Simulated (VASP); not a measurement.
# Si6Sn (Pm-3m) in VASP: further runs

Runs on Si6Sn. Level: PBE. Tasks: single point, relaxation of cell and atoms.

All numbers are computed with VASP 6.6.1; they aren't measurements. Logs are shortened: lines on timing, memory, paths and dates and some standing lists are left out, and cuts for length are marked.

## Step 1: The cell of the first run

The structure is cubic, space group Pm-3m (No. 221). The conventional cell has a = 5.754 Å, b = 5.754 Å, c = 5.754 Å, α = 90.00°, β = 90.00°, γ = 90.00°. Within 3.0 Å of Si (site symmetry 4mm) lie 5 Si at 2.29 to 2.45 Å. Sn (site symmetry m-3m) has 24 Si at 4.23 Å within 5.5 Å.

The cell was generated, and may not be a known phase.

## Step 2: Single point, PBE

INCAR

```
  ALGO = Normal
  EDIFF = 1E-6
  ENCUT = 500
  GGA = PE
  GGA_COMPAT = False
  ISIF = 2
  ISMEAR = 0
  LASPH = True
  LCHARG = False
  LREAL = False
  LWAVE = False
  NBANDS = 28
  NELM = 120
  PREC = Accurate
  SIGMA = 0.2
```

KPOINTS

```
k-points
0
Gamma
  4 4 4
```

POSCAR

```
Si6Sn
1.0
    5.7544330527      0.0000000000      0.0000000000
    0.0000000000      5.7544330527      0.0000000000
    0.0000000000      0.0000000000      5.7544330527
Si Sn
6 1
Direct
    0.0000000000      0.0000000000      0.3006947796
    0.0000000000      0.0000000000      0.6993052204
    0.3006947796      0.0000000000      0.0000000000
    0.6993052204      0.0000000000      0.0000000000
    0.0000000000      0.3006947796      0.0000000000
    0.0000000000      0.6993052204      0.0000000000
    0.5000000000      0.5000000000      0.5000000000
```

Potentials or basis: VASP PAW PBE potentials, release 64 (Si, Sn_d).

Command:

```bash
$ cat potpaw_PBE.64/Si/POTCAR potpaw_PBE.64/Sn_d/POTCAR > POTCAR
$ mpirun -np 1 vasp_std > vasp.out
```

OUTCAR:

```text
EDIFF = 1E-6
   ENCUT = 500
   GGA = PE
   ISIF = 2
   ISMEAR = 0
   LASPH = True
   LREAL = False
   NELM = 120
   PREC = Accurate

 ion  position               nearest neighbor table
   1  0.000  0.000  0.301-   2 2.29   3 2.45   4 2.45   5 2.45   6 2.45
   2  0.000  0.000  0.699-   1 2.29   3 2.45   4 2.45   5 2.45   6 2.45
   3  0.301  0.000  0.000-   4 2.29   2 2.45   1 2.45   5 2.45   6 2.45
   4  0.699  0.000  0.000-   3 2.29   2 2.45   1 2.45   5 2.45   6 2.45
   5  0.000  0.301  0.000-   6 2.29   2 2.45   3 2.45   4 2.45   1 2.45
   6  0.000  0.699  0.000-   5 2.29   2 2.45   3 2.45   4 2.45   1 2.45
   7  0.500  0.500  0.500-

  LATTYP: Found a simple cubic cell.
 ALAT       =     5.7544330527

  Lattice vectors:

 A1 = (   5.7544330527,   0.0000000000,   0.0000000000)
 A2 = (   0.0000000000,   5.7544330527,   0.0000000000)
 A3 = (   0.0000000000,   0.0000000000,   5.7544330527)

Analysis of symmetry for initial positions (statically):
=====================================================================
 Subroutine PRICEL returns:
 Original cell was already a primitive cell.

 Routine SETGRP: Setting up the symmetry group for a
 simple cubic supercell.

 Subroutine GETGRP returns: Found 48 space group operations
 (whereof 48 operations were pure point group operations)
 out of a pool of 48 trial point group operations.

The static configuration has the point symmetry O_h .

Analysis of symmetry for dynamics (positions and initial velocities):
=====================================================================
 Subroutine PRICEL returns:
 Original cell was already a primitive cell.

 Routine SETGRP: Setting up the symmetry group for a
 simple cubic supercell.

 Subroutine GETGRP returns: Found 48 space group operations
 (whereof 48 operations were pure point group operations)
 out of a pool of 48 trial point group operations.

The dynamic configuration has the point symmetry O_h .

 Subroutine INISYM returns: Found 48 space group operations
 (whereof 48 operations are pure point group operations),
 and found     1 'primitive' translations

----------------------------------------------------------------------------------------

                                     Primitive cell

  volume of cell :     190.5494

  direct lattice vectors                    reciprocal lattice vectors
     5.754433053  0.000000000  0.000000000     0.173779066  0.000000000  0.000000000
     0.000000000  5.754433053  0.000000000     0.000000000  0.173779066  0.000000000
     0.000000000  0.000000000  5.754433053     0.000000000  0.000000000  0.173779066

  length of vectors
     5.754433053  5.754433053  5.754433053     0.173779066  0.173779066  0.173779066

  position of ions in fractional coordinates (direct lattice)
     0.000000000  0.000000000  0.300694780
     0.000000000  0.000000000  0.699305220
     0.300694780  0.000000000  0.000000000
     0.699305220  0.000000000  0.000000000
     0.000000000  0.300694780  0.000000000
     0.000000000  0.699305220  0.000000000
     0.500000000  0.500000000  0.500000000

  ion indices of the primitive-cell ions
   primitive index   ion index
                 1           1
                 2           2
                 3           3
                 4           4
                 5           5
                 6           6
                 7           7

----------------------------------------------------------------------------------------

 KPOINTS: k-points

Automatic generation of k-mesh.
 Grid dimensions read from file:
 generate k-points for:    4    4    4

 Generating k-lattice:

  Cartesian coordinates                     Fractional coordinates (reciprocal lattice)
     0.043444766  0.000000000  0.000000000     0.250000000  0.000000000  0.000000000
     0.000000000  0.043444766  0.000000000     0.000000000  0.250000000  0.000000000
     0.000000000  0.000000000  0.043444766     0.000000000  0.000000000  0.250000000

  Length of vectors
     0.043444766  0.043444766  0.043444766

  Shift w.r.t. Gamma in fractional coordinates (k-lattice)
     0.000000000  0.000000000  0.000000000

 Subroutine IBZKPT returns following result:
 ===========================================

 Found     10 irreducible k-points:

 Following reciprocal coordinates:
            Coordinates               Weight
  0.000000  0.000000  0.000000      1.000000
  0.250000  0.000000  0.000000      6.000000
  0.500000  0.000000  0.000000      3.000000
  0.250000  0.250000  0.000000     12.000000
  0.500000  0.250000  0.000000     12.000000
  0.500000  0.500000  0.000000      3.000000
  0.250000  0.250000  0.250000      8.000000
  0.500000  0.250000  0.250000     12.000000
  0.500000  0.500000  0.250000      6.000000
  0.500000  0.500000  0.500000      1.000000
   k-points           NKPTS =     10   k-points in BZ     NKDIM =     10   number of bands    NBANDS=     28
   number of dos      NEDOS =    301   number of ions     NIONS =      7
   total plane-waves  NPLWV =  74088
   dimension x,y,z NGX =    42 NGY =   42 NGZ =   42
   dimension x,y,z NGXF=    84 NGYF=   84 NGZF=   84
   ions per type =               6   1
   NGX,Y,Z   is equivalent  to a cutoff of  12.13, 12.13, 12.13 a.u.
   NGXF,Y,Z  is equivalent  to a cutoff of  24.27, 24.27, 24.27 a.u.
 SYSTEM =  unknown system
   PREC   = accura    normal or accurate (medium, high low for compatibility)
   ISTART =      0    job   : 0-new  1-cont  2-samecut
   ICHARG =      2    charge: 1-file 2-atom 10-const
   ISPIN  =      1    spin polarized calculation?
   LNONCOLLINEAR =      F non collinear calculations
   LSORBIT =      F    spin-orbit coupling
   LASPH  =      T    aspherical Exc in radial PAW
   ENCUT  =  500.0 eV  36.75 Ry    6.06 a.u.  10.49 10.49 10.49*2*pi/ulx,y,z
   NELM   =    120;   NELMIN=  2; NELMDL= -5     # of ELM steps
   EDIFF  = 0.1E-05   stopping-criterion for ELM
   LREAL  =      F    real-space projection
   EDIFFG = 0.1E-04   stopping-criterion for IOM
   NSW    =      0    number of steps for IOM
   IBRION =     -1    ionic relax: 0-MD 1-quasi-New 2-CG
   NFREE  =      0    steps in history (QN), initial steepest desc. (CG)
   ISIF   =      2    stress and relaxation
   ISYM   =      2    0-nonsym 1-usesym 2-fastsym
   POTIM  = 0.5000    time-step for ionic-motion
   TEBEG  =    0.0;   TEEND  =   0.0 temperature during run
   PSTRESS=    0.0 pullay stress
   NELECT =      38.0000    total number of electrons
   NUPDOWN=      -1.0000    fix difference up-down
   EMIN   =  10.00;   EMAX   =-10.00  energy-range for DOS
   EFERMI =   0.00;   METHOD = LEGACY
   ISMEAR =     0;   SIGMA  =   0.20  broadening in eV -4-tet -1-fermi 0-gaus
   EFERMI_NEDOS =   21; number of points for ismear=-14 and -15
   IALGO  =     38    algorithm
   IMIX   =      4    mixing-type and parameters
     AMIX     =   0.40;   BMIX     =  1.00
     AMIX_MAG =   1.60;   BMIX_MAG =  1.00
  volume/ion in A,a.u.               =      27.22       183.70
  Fermi-wavevector in a.u.,A,eV,Ry     =   0.956460  1.807447 12.446824  0.914816
  Thomas-Fermi vector in A             =   2.085390
   LORBIT       =      0    0 simple, 1 ext, 2 COOP (PROOUT), +10 PAW based schemes
   GGA     = PE    functional components
   LHFCALC =     F    Hartree Fock is set to
   AEXX    =    0.0000 exact exchange contribution
   IVDW    =     0    specifies the selected vdW correction
   LEPSILON=     F    determine dielectric tensor
   LRPA    =     F    only Hartree local field effects (RPA)
 non-spin polarized calculation
 Gauss-broadening in eV      SIGMA  =   0.20
  energy-cutoff  :      500.00
  volume of cell :      190.55
 maximum number of plane-waves:      4945
 NGX is ok and might be reduce to    42
   NGX = 21   NGY = 21   NGZ = 21

 number of electron      37.9999988 magnetization

 Free energy of the ion-electron system (eV)
  ---------------------------------------------------
  ext. energy  EPLUGINS =         0.00000000
  ---------------------------------------------------
  free energy    TOTEN  =       -29.50808593 eV

  energy without entropy =      -29.38090920  energy(sigma->0) =      -29.44449756

 E-fermi :   4.3654     XC(G=0):  -8.4769

 val. band max:        4.3408828345   @ k =   0.5000   0.0000   0.0000
 cond. band min:       4.3675838165   @ k =   0.2500   0.2500   0.2500
 fundamental gap:      0.0267009819
 Fermi energy:         4.3654258834

 k-point     1 :       0.0000    0.0000    0.0000
  band No.  band energies     occupation
      1     -17.6171      2.00000
      2     -17.6171      2.00000
      3     -17.6171      2.00000
      4     -17.6162      2.00000
      5     -17.6162      2.00000
      6      -9.0306      2.00000
[... 20 lines left out ...]
     27       7.1792      0.00000
     28       7.7995      0.00000

 k-point     2 :       0.2500    0.0000    0.0000
  band No.  band energies     occupation
      1     -17.6171      2.00000
      2     -17.6171      2.00000
      3     -17.6170      2.00000
      4     -17.6162      2.00000
      5     -17.6161      2.00000
      6      -8.9355      2.00000
[... 20 lines left out ...]
     27       7.6876      0.00000
     28       8.4134      0.00000

 k-point     3 :       0.5000    0.0000    0.0000
  band No.  band energies     occupation
      1     -17.6171      2.00000
      2     -17.6171      2.00000
      3     -17.6170      2.00000
      4     -17.6162      2.00000
      5     -17.6160      2.00000
      6      -8.8266      2.00000
[... 182 lines left out ...]
      3     -17.6171      2.00000
      4     -17.6160      2.00000
      5     -17.6158      2.00000
      6      -8.4976      2.00000
[... 20 lines left out ...]
     27       7.5081      0.00000
     28       7.5081      0.00000

 k-point    10 :       0.5000    0.5000    0.5000
  band No.  band energies     occupation
      1     -17.6172      2.00000
      2     -17.6172      2.00000
      3     -17.6172      2.00000
      4     -17.6158      2.00000
      5     -17.6158      2.00000
      6      -8.3665      2.00000
[... 20 lines left out ...]
     27       6.8990      0.00000
     28       6.8990      0.00000

------------------------ aborting loop because EDIFF is reached ----------------------------------------

  FORCE on cell =-STRESS in cart. coord.  units (eV):
  Direction    XX          YY          ZZ          XY          YZ          ZX
  --------------------------------------------------------------------------------------
  -------------------------------------------------------------------------------------
  Total        0.0873907      0.0873907      0.0873907      0.0000000     -0.0000000     -0.0000000
  in kB        0.7347982      0.7347982      0.7347982      0.0000000     -0.0000000     -0.0000000
  external PRESSURE =       0.7347982 kB  Pullay stress =       0.0000000 kB

 VOLUME and BASIS-vectors are now :
 -----------------------------------------------------------------------------
  energy-cutoff  :      500.00
  volume of cell :      190.55
      direct lattice vectors                 reciprocal lattice vectors
     5.754433053  0.000000000  0.000000000     0.173779066  0.000000000  0.000000000
     0.000000000  5.754433053  0.000000000     0.000000000  0.173779066  0.000000000
     0.000000000  0.000000000  5.754433053     0.000000000  0.000000000  0.173779066

 POSITION                                       TOTAL-FORCE (eV/Angst)
 -----------------------------------------------------------------------------------
      0.00000      0.00000      1.73033        -0.000000      0.000000     -0.010643
      0.00000      0.00000      4.02411         0.000000      0.000000      0.010643
      1.73033      0.00000      0.00000        -0.010643      0.000000     -0.000000
      4.02411      0.00000      0.00000         0.010643     -0.000000     -0.000000
      0.00000      1.73033      0.00000         0.000000     -0.010643     -0.000000
      0.00000      4.02411      0.00000        -0.000000      0.010643     -0.000000
      2.87722      2.87722      2.87722         0.000000      0.000000     -0.000000
 -----------------------------------------------------------------------------------
    total drift:                                0.000000      0.000000     -0.000000

  FREE ENERGIE OF THE ION-ELECTRON SYSTEM (eV)
  ---------------------------------------------------
  free  energy   TOTEN  =       -29.5080859255 eV

  energy  without entropy=      -29.3809091991  energy(sigma->0) =      -29.44449756
```

Run time: 49 s. Hardware: 1 thread of Intel Xeon 8481C, shared host; peak memory 0.27 GiB.

Results:

```yaml
Free_energy: -29.5081 eV
Pressure: 0.1 GPa
Largest_force: 0.011 eV/Å
Band_gap_on_the_k_mesh: zero (bands 19 and 20 overlap by 0.97 eV)
```

Forces on the atoms (eV/Å):
```
Si   0.000  0.000 -0.011
Si   0.000  0.000  0.011
Si  -0.011  0.000  0.000
Si   0.011  0.000  0.000
Si   0.000 -0.011  0.000
Si   0.000  0.011  0.000
Sn   0.000  0.000  0.000
```

Levels at points of the mesh, in eV from the Fermi level:
```tsv
k point	band 16	band 17	band 18	band 19	band 20	band 21	band 22	band 23
(0.00, 0.00, 0.00)	-2.53	-0.52	-0.52	-0.52	-0.45	-0.45	-0.45	2.46
(0.50, 0.00, 0.00)	-2.49	-1.40	-0.95	-0.02	-0.02	0.17	0.78	0.78
(0.50, 0.50, 0.00)	-3.44	-1.67	-1.18	-1.18	-0.86	0.03	1.51	1.51
(0.50, 0.50, 0.50)	-3.75	-1.60	-1.60	-0.44	0.83	0.83	0.83	2.06
```

Caveat: spin-orbit coupling is left out, which moves the levels of the heavy elements.

## Step 3: Relaxation of cell and atoms, PBE

This run uses another cell than the first one, of 15.70 Å³/atom.

INCAR

```
  PREC = Accurate
  ENCUT = 500
  EDIFF = 1E-7
  ISMEAR = 0
  SIGMA = 0.2
  LREAL = F
  LASPH = T
  NELM = 120
  ALGO = Normal
  ISIF = 3
  LWAVE = F
  LCHARG = F
  GGA = PE
  IBRION = 2
  NSW = 36
  EDIFFG = -0.08
  GGA_COMPAT = F
  NELMIN = 4
```

KPOINTS

```
regular mesh
0
Gamma
  4 4 4
```

POSCAR

```
Si6Sn
1.0
    4.7898251100      0.0000000000      0.0000000000
    0.0000000000      4.7898251100      0.0000000000
    0.0000000000      0.0000000000      4.7898251100
Si Sn
6 1
Direct
    0.0000000000      0.0000000000      0.2962999900
    0.0000000000      0.0000000000      0.7037000100
    0.2962999900      0.0000000000      0.0000000000
    0.7037000100      0.0000000000      0.0000000000
    0.0000000000      0.2962999900      0.0000000000
    0.0000000000      0.7037000100      0.0000000000
    0.5000000000      0.5000000000      0.5000000000
```

Potentials or basis: VASP PAW PBE potentials, release 64 (Si, Sn_d).

Command:

```bash
$ cat potpaw_PBE.64/Si/POTCAR potpaw_PBE.64/Sn_d/POTCAR > POTCAR
$ mpirun -np 1 vasp_std > vasp.out
```

Wall time 7.6 min (1 thread of Intel Xeon 8481C, shared host); peak memory 0.22 GiB.

Results (log left out):

| Item | Value |
| --- | --- |
| Free energy | -29.4829 eV |
| Relaxed volume | 27.21 Å³/atom |
| Relaxed cell | a = 5.753 Å, b = 5.753 Å, c = 5.753 Å, α = 90.00°, β = 90.00°, γ = 90.00° |
| Space group after relaxing (to 0.1 Å) | Pm-3m (No. 221) |
| Pressure after relaxing | 0.0 GPa |
| Largest force after relaxing | 0.003 eV/Å |
| Band gap on the k mesh | zero (bands 19 and 20 overlap by 0.97 eV) |

Forces on the atoms (eV/Å):
```
Si   0.000  0.000 -0.003
Si   0.000  0.000  0.003
Si  -0.003  0.000  0.000
Si   0.003  0.000  0.000
Si   0.000 -0.003  0.000
Si   0.000  0.003  0.000
Sn   0.000  0.000  0.000
```

Final structure:
```xyz
7
Lattice="5.7534 0.0000 0.0000 0.0000 5.7534 0.0000 0.0000 0.0000 5.7534" Properties=species:S:1:pos:R:3 pbc="T T T"
Si    0.0000    0.0000    1.7299
Si    0.0000    0.0000    4.0235
Si    1.7299    0.0000    0.0000
Si    4.0235    0.0000    0.0000
Si    0.0000    1.7299    0.0000
Si    0.0000    4.0235    0.0000
Sn    2.8767    2.8767    2.8767
```

Levels at points of the mesh, in eV from the Fermi level:
```
           k point  band 16  band 17  band 18  band 19  band 20  band 21  band 22  band 23
(0.00, 0.00, 0.00)    -2.54    -0.52    -0.52    -0.52    -0.46    -0.46    -0.46     2.47
(0.50, 0.00, 0.00)    -2.49    -1.39    -0.95    -0.02    -0.02     0.17     0.78     0.78
(0.50, 0.50, 0.00)    -3.44    -1.67    -1.18    -1.18    -0.86     0.03     1.52     1.52
(0.50, 0.50, 0.50)    -3.76    -1.60    -1.60    -0.44     0.83     0.83     0.83     2.06
```

Caveat: the volume moved by over 15 % at a fixed basis, so the end points are rough; spin-orbit coupling is left out, which moves the levels of the heavy elements.

The gap in the log of VASP goes by the Fermi energy; the results here count the filled bands.